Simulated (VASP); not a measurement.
The system is Sc2As3Se3.

```
Sc As Se
1.0
     4.54245    0.00000    0.00000
     0.00000    4.55187    0.00000
     0.00000    0.00000    9.07990
Sc As Se
2 3 3
Direct
  0.00000 0.00000 0.74484
  0.00000 0.00000 0.25516
  0.50000 0.50000 0.74773
  0.50000 0.50000 0.25227
  0.00000 0.50000 0.00000
  0.00000 0.50000 0.50000
  0.50000 0.00000 0.00000
  0.50000 0.00000 0.50000
```

The cell was generated, and may not be a known phase.

- Program: VASP 6.6.1
- Task: relaxation of cell and atoms
- Functional: PBE
- Potentials or basis: VASP PAW PBE potentials, release 64 (Sc_sv, As, Se)
- Cutoff: 600 eV
- k mesh: 4 × 4 × 2
- Occupations: gaussian, width 0.2 eV
- Spin: no spin polarisation

At the start: pressure -8.5 GPa; volume 23.47 Å³/atom.

Question: How do energy, volume and symmetry change on relaxing?

Answer: Over 20 steps the energy falls by 363.8 meV/atom and the volume is 21.03 Å³/atom (-10.4 %); space group Pmmm (No. 47, to 0.1 Å) before and after.

Step by step:
| step | energy change (eV) | largest force (eV/Å) | pressure (GPa) | volume (Å³) |
| --- | --- | --- | --- | --- |
| 1 | 0.0000 | 0.3703 | -8.45 | 187.74 |
| 2 | -0.8295 | 0.4429 | 2.66 | 156.04 |
| 3 | -0.8575 | 0.4362 | 0.47 | 160.22 |
| 4 | -0.9888 | 0.3395 | 0.64 | 159.66 |
| 5 | -1.4914 | 0.1222 | 1.55 | 157.47 |
| 6 | -2.1781 | 0.5584 | 6.74 | 150.89 |
| 7 | -1.9089 | 1.2454 | 11.39 | 147.41 |
| 8 | -2.1735 | 0.6489 | 7.56 | 150.15 |
| 9 | -2.2099 | 0.6998 | 7.37 | 150.73 |
| 10 | -2.2683 | 0.8937 | 7.01 | 152.42 |
| 11 | -2.2725 | 0.9960 | 6.93 | 153.10 |
| 12 | -2.3340 | 0.9371 | 6.01 | 154.42 |
| 13 | -2.4734 | 0.7763 | 3.43 | 158.44 |
| 14 | -2.5679 | 0.5182 | -0.87 | 166.69 |
| 15 | -2.5687 | 0.5365 | -0.57 | 166.02 |
| 16 | -2.5894 | 0.5631 | -0.61 | 166.14 |
| 17 | -2.6589 | 0.5896 | -0.71 | 166.50 |
| 18 | -2.7902 | 0.4504 | -0.71 | 167.15 |
| 19 | -2.9076 | 0.1097 | -0.09 | 168.15 |
| 20 | -2.9102 | 0.0485 | 0.03 | 168.26 |

Final structure:
```yaml
crystal:
  lattice:
    - [3.81991, 0.00000, 0.00000]
    - [0.00000, 5.82485, 0.00000]
    - [0.00000, 0.00000, 7.56215]
  atoms:
    - { symbol: Sc, position: [0.00000, 0.00000, 0.75075] }
    - { symbol: Sc, position: [0.00000, 0.00000, 0.24925] }
    - { symbol: As, position: [0.50000, 0.50000, 0.75798] }
    - { symbol: As, position: [0.50000, 0.50000, 0.24202] }
    - { symbol: As, position: [0.00000, 0.50000, 0.00000] }
    - { symbol: Se, position: [0.00000, 0.50000, 0.50000] }
    - { symbol: Se, position: [0.50000, 0.00000, 0.00000] }
    - { symbol: Se, position: [0.50000, 0.00000, 0.50000] }
```

Caveat: a cell axis changed by over 15 % at a fixed basis, so the end point is rough; an odd number of electrons without spin polarisation forces a metal; a magnetic or distorted state may lie lower; the relaxation stopped at a loose force limit of 0.08 eV/Å, so its end isn't a converged minimum.

Time and hardware: the PBE cell relaxation behind this (8 atoms in its input) took 14 min (wall time) on one MPI rank of Intel Xeon 6975P-C (Granite Rapids). The command was `mpirun -np 1 vasp_std > vasp.out`. The host was shared with other jobs.
